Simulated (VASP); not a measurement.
# InSbH2 in VASP: single point with PBE+D3(BJ)

Aim: the single point of InSbH2 with PBE+D3(BJ).

Program: VASP 6.6.1. These are calculated values, not measurements. Logs are shortened: lines on timing, memory, paths and dates and some standing lists are left out, and cuts for length are marked.

## 1. The cell of the first run

The cell holds a slab with vacuum, 4 atoms: a = 4.645 Å, b = 4.645 Å, c = 18.775 Å, α = 90.00°, β = 90.00°, γ = 120.00°.

## 2. Single point, PBE+D3(BJ)

INCAR

```
SYSTEM = InSbH2
PREC = Accurate
ENCUT = 400
EDIFF = 1E-6
ISMEAR = 0
SIGMA = 0.05
LREAL = .False.
LASPH = .True.
NELM = 120
ALGO = Normal
ISIF = 2
LWAVE = .False.
LCHARG = .True.
LDIPOL = .True.
IDIPOL = 3
DIPOL = 0.5 0.5 0.290
GGA = PE
IVDW = 12
LELF = .True.
LVHAR = .True.
LVACPOTAV = .True.
NBANDS = 18
GGA_COMPAT = .False.
NELMDL = -8
```

KPOINTS

```
Automatic mesh
0
Gamma
  6 6 1
  0 0 0
```

POSCAR

```
InSbH2
1.0
    4.6453219063      0.0000000000      0.0000000000
   -2.3226609532      4.0229667796      0.0000000000
    0.0000000000      0.0000000000     18.7745581424
In Sb H
1 1 2
Direct
    0.3333333333      0.6666666667      0.2543100139
    0.6666666667      0.3333333333      0.2130542817
    0.3293589216      0.6646801769      0.3464559908
   -0.3293589216      0.3353198231      0.3464559908
```

Potentials or basis: VASP PAW PBE potentials, release 64 (In_d, Sb, H).

Launch:

```console
$ cat potpaw_PBE.64/In_d/POTCAR potpaw_PBE.64/Sb/POTCAR potpaw_PBE.64/H/POTCAR > POTCAR
$ mpirun -np 1 vasp_std > vasp.out
```

OUTCAR:

```text
SYSTEM = InSbH2
   PREC = Accurate
   ENCUT = 400
   EDIFF = 1E-6
   ISMEAR = 0
   LREAL = .False.
   LASPH = .True.
   NELM = 120
   ISIF = 2
   GGA = PE
   IVDW = 12
   NELMDL = -8
 IVDW          = 12

 ion  position               nearest neighbor table
   1  0.333  0.667  0.254-   3 1.73   2 2.79   2 2.79   2 2.79
   2  0.667  0.333  0.213-   1 2.79   1 2.79   1 2.79
   3  0.329  0.665  0.346-   1 1.73
   4  0.671  0.335  0.346-

  LATTYP: Found a hexagonal cell.
 ALAT       =     4.6453219063
 C/A-ratio  =     4.0416054089

  Lattice vectors:

 A1 = (   4.6453219063,   0.0000000000,   0.0000000000)
 A2 = (  -2.3226609532,   4.0229667796,   0.0000000000)
 A3 = (   0.0000000000,   0.0000000000,  18.7745581424)

Analysis of symmetry for initial positions (statically):
=====================================================================
 Subroutine PRICEL returns:
 Original cell was already a primitive cell.

 Routine SETGRP: Setting up the symmetry group for a
 hexagonal supercell.

 Subroutine GETGRP returns: Found  2 space group operations
 (whereof  2 operations were pure point group operations)
 out of a pool of 24 trial point group operations.

The static configuration has the point symmetry C_1h.

Analysis of symmetry for dynamics (positions and initial velocities):
=====================================================================
 Subroutine PRICEL returns:
 Original cell was already a primitive cell.

 Routine SETGRP: Setting up the symmetry group for a
 hexagonal supercell.

 Subroutine GETGRP returns: Found  2 space group operations
 (whereof  2 operations were pure point group operations)
 out of a pool of 24 trial point group operations.

The dynamic configuration has the point symmetry C_1h.

 Subroutine INISYM returns: Found  2 space group operations
 (whereof  2 operations are pure point group operations),
 and found     1 'primitive' translations

----------------------------------------------------------------------------------------

                                     Primitive cell

  volume of cell :     350.8585

  direct lattice vectors                    reciprocal lattice vectors
     4.645321906  0.000000000  0.000000000     0.215270334  0.124286385  0.000000000
    -2.322660953  4.022966780  0.000000000     0.000000000  0.248572771  0.000000000
     0.000000000  0.000000000 18.774558142     0.000000000  0.000000000  0.053263570

  length of vectors
     4.645321906  4.645321906 18.774558142     0.248572771  0.248572771  0.053263570

[... 78 lines left out ...]
   ISIF   =      2    stress and relaxation
   ISYM   =      2    0-nonsym 1-usesym 2-fastsym
   POTIM  = 0.5000    time-step for ionic-motion
   TEBEG  =    0.0;   TEEND  =   0.0 temperature during run
   PSTRESS=    0.0 pullay stress
   NELECT =      20.0000    total number of electrons
   NUPDOWN=      -1.0000    fix difference up-down
   EMIN   =  10.00;   EMAX   =-10.00  energy-range for DOS
   EFERMI =   0.00;   METHOD = LEGACY
   ISMEAR =     0;   SIGMA  =   0.05  broadening in eV -4-tet -1-fermi 0-gaus
   EFERMI_NEDOS =   21; number of points for ismear=-14 and -15
   IALGO  =     38    algorithm
   IMIX   =      4    mixing-type and parameters
     AMIX     =   0.40;   BMIX     =  1.00
     AMIX_MAG =   1.60;   BMIX_MAG =  1.00
  volume/ion in A,a.u.               =      87.71       591.93
  Fermi-wavevector in a.u.,A,eV,Ry     =   0.630049  1.190620  5.400988  0.396961
  Thomas-Fermi vector in A             =   1.692548
   LORBIT       =      0    0 simple, 1 ext, 2 COOP (PROOUT), +10 PAW based schemes
   GGA     = PE    functional components
   LHFCALC =     F    Hartree Fock is set to
   AEXX    =    0.0000 exact exchange contribution
   IVDW    =    12    specifies the selected vdW correction
   LEPSILON=     F    determine dielectric tensor
   LRPA    =     F    only Hartree local field effects (RPA)
 non-spin polarized calculation
 Gauss-broadening in eV      SIGMA  =   0.05
  energy-cutoff  :      400.00
  volume of cell :      350.86
 maximum number of plane-waves:      6407
   NGX = 15   NGY = 15   NGZ = 61

 number of electron      20.0000004 magnetization

 dipolmoment           0.000000      0.000000      0.169427 electrons x Angstroem

 Free energy of the ion-electron system (eV)
  ---------------------------------------------------
  ext. energy  EPLUGINS =         0.00000000
  ---------------------------------------------------
  free energy    TOTEN  =       -10.57971005 eV

  energy without entropy =      -10.57971005  energy(sigma->0) =      -10.57971005

 E-fermi :  -2.9368     XC(G=0):  -2.5994

 val. band max:       -3.1841193703   @ k =   0.1667   0.0000   0.0000
 cond. band min:      -2.7253327013   @ k =   0.0000   0.0000   0.0000
 fundamental gap:      0.4587866690
 Fermi energy:        -2.9367859018

 k-point     1 :       0.0000    0.0000    0.0000
  band No.  band energies     occupation
      1     -17.0283      2.00000
      2     -17.0279      2.00000
      3     -16.9903      2.00000
      4     -16.8197      2.00000
      5     -16.8196      2.00000
      6     -12.7277      2.00000
[... 250 lines left out ...]
      5     -16.8306      2.00000
      6     -11.4645      2.00000
[... 10 lines left out ...]
     17       3.7714      0.00000
     18       4.1381      0.00000

------------------------ aborting loop because EDIFF is reached ----------------------------------------

 Edisp (eV)   -0.40409

 E8    (eV) :    -0.1851

  FORCE on cell =-STRESS in cart. coord.  units (eV):
  Direction    XX          YY          ZZ          XY          YZ          ZX
  --------------------------------------------------------------------------------------
  -------------------------------------------------------------------------------------
  Total       2.68310     2.63611    -5.56181     0.04069    -0.00025    -0.00044
  in kB      12.25222    12.03766   -25.39770     0.18581    -0.00116    -0.00200
  external pressure =       -0.37 kB  Pullay stress =        0.00 kB

 VOLUME and BASIS-vectors are now :
 -----------------------------------------------------------------------------
  energy-cutoff  :      400.00
  volume of cell :      350.86
      direct lattice vectors                 reciprocal lattice vectors
     4.645321906  0.000000000  0.000000000     0.215270334  0.124286385  0.000000000
    -2.322660953  4.022966780  0.000000000     0.000000000  0.248572771  0.000000000
     0.000000000  0.000000000 18.774558142     0.000000000  0.000000000  0.053263570

 POSITION                                       TOTAL-FORCE (eV/Angst)
 -----------------------------------------------------------------------------------
     -0.00000      2.68198      4.77456         0.008615      0.004974      0.819763
      2.32266      1.34099      4.00000        -0.005769     -0.003331      1.613374
     -0.01385      2.67399      6.50456         0.013632      0.007870      0.018645
      2.33651      1.34898      6.50456        -0.016477     -0.009513     -2.451782
 -----------------------------------------------------------------------------------
    total drift:                                0.000041     -0.000135     -0.000292

  FREE ENERGIE OF THE ION-ELECTRON SYSTEM (eV)
  ---------------------------------------------------
  free  energy   TOTEN  =       -10.9837975202 eV

  energy  without entropy=      -10.9837975202  energy(sigma->0) =      -10.98379752

 vacuum level on the upper side and lower side of the slab         2.678         1.038
```

OSZICAR:

```text
N       E                     dE             d eps       ncg     rms          rms(c)
DAV:   1     0.991890018683E+02    0.99189E+02   -0.64716E+03   532   0.641E+02
DAV:   2    -0.303989705158E+01   -0.10223E+03   -0.10003E+03   534   0.188E+02
DAV:   3    -0.111753327014E+02   -0.81354E+01   -0.81124E+01   630   0.642E+01
[... 19 lines left out ...]
DAV:  23    -0.105796952011E+02   -0.41908E-04   -0.39101E-06   490   0.510E-03    0.242E-03
DAV:  24    -0.105797020945E+02   -0.68934E-05   -0.20955E-07   420   0.154E-03    0.528E-04
DAV:  25    -0.105797082587E+02   -0.61641E-05   -0.40910E-07   394   0.150E-03    0.677E-04
DAV:  26    -0.105797096952E+02   -0.14365E-05   -0.33942E-08   414   0.719E-04    0.225E-04
DAV:  27    -0.105797100521E+02   -0.35696E-06   -0.92814E-09   408   0.620E-04
   1 F= -.10983798E+02 E0= -.10983798E+02  d E =-.134778E-10
```

stdout:

```text
POSCAR found type information on POSCAR InSbH
 POSCAR found :  3 types and       4 ions
 scaLAPACK will be used
 LDA part: xc-table for (Slater+PW92), standard interpolation
 POSCAR, INCAR and KPOINTS ok, starting setup
 FFT: planning ... GRIDC
 FFT: planning ... GRID_SOFT
 FFT: planning ... GRID
 WAVECAR not read
 entering main loop
 -----------------------------------------------------------------------------
|                                                                             |
|           W    W    AA    RRRRR   N    N  II  N    N   GGGG   !!!           |
|           W    W   A  A   R    R  NN   N  II  NN   N  G    G  !!!           |
|           W    W  A    A  R    R  N N  N  II  N N  N  G       !!!           |
|           W WW W  AAAAAA  RRRRR   N  N N  II  N  N N  G  GGG   !            |
|           WW  WW  A    A  R   R   N   NN  II  N   NN  G    G                |
|           W    W  A    A  R    R  N    N  II  N    N   GGGG   !!!           |
|                                                                             |
|     Did not find any points to average over, which means that no vacuum     |
|     field-free region was found. Please increase the size of  your cell     |
|     in the dimension of the dipole correction to obtain accurate            |
|     workfunction values.                                                    |
|                                                                             |
 -----------------------------------------------------------------------------
```

Run time: 4.2 min. Hardware: 1 thread of Intel Xeon 8259CL, shared host; peak memory 0.35 GiB.

What came out:

```
Free energy                : -10.9838 eV
Largest force              : 2.452 eV/Å
Band gap on the k mesh     : 0.46 eV (least direct gap 0.55 eV)
Dispersion energy per atom : -0.101 eV
```

Forces on the atoms (eV/Å):
```
In   0.009  0.005  0.820
Sb  -0.006 -0.003  1.613
H    0.014  0.008  0.019
H   -0.016 -0.010 -2.452
```

Caveat: spin-orbit coupling is left out, which moves the levels of the heavy elements.
